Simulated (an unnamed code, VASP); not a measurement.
# KTaO3 in VASP and in the unnamed code

```xyz
5
Lattice="3.9901 0.0000 0.0000 0.0000 3.9901 0.0000 0.0000 0.0000 3.9901" Properties=species:S:1:pos:R:3 pbc="T T T"
K     1.9951    1.9951    1.9951
Ta    0.0000    0.0000    0.0000
O     1.9951    0.0000    0.0000
O     0.0000    1.9951    0.0000
O     0.0000    0.0000    1.9951
```

Alike in both runs: task single point; functional PBEsol; k mesh 4 × 4 × 4; no spin polarisation.

```csv
,VASP,unnamed code
version,VASP 6.6.1,unnamed code
potentials or method,"VASP PAW PBE potentials, release 64 (K_sv, Ta_pv, O)","plane waves, PAW"
plane-wave cutoff (eV),600,420
occupations,"gaussian, width 0.01 eV",fixed
valence electrons in the cell,38,40
```

The unnamed code gave:

```
gap on the k mesh at the Fermi level (eV) : 2.11
pressure (GPa)                            : -0.7
```

Task: Which values does VASP return?

Result: gap on the k mesh at the Fermi level (eV): 2.06; pressure (GPa): -0.1.

VASP's potentials were made for PBE, not for PBEsol. VASP's potentials hold 38 valence electrons a cell and the unnamed code's 40, so a difference there can come from the potentials and not from the codes.

Neither program's run includes spin-orbit coupling.

Cost of the runs:

|  | VASP | unnamed code |
| --- | --- | --- |
| wall time | not given | 0.7 s |
| run on | 1 core | 4 threads |
| processor | Intel Xeon 8259CL | Arm Neoverse V1 |
| launch command | `mpirun -np 1 vasp_std > vasp.out` | `dft run input.yaml --threads 4 --pin off --max-ram 4608MiB --backend cpu --events-out ev --progress --plain --runs-dir out` |

Each time is that of a single run on a shared host, so it is rough. A run may also have computed things that aren't shown. The unnamed code was a development build.
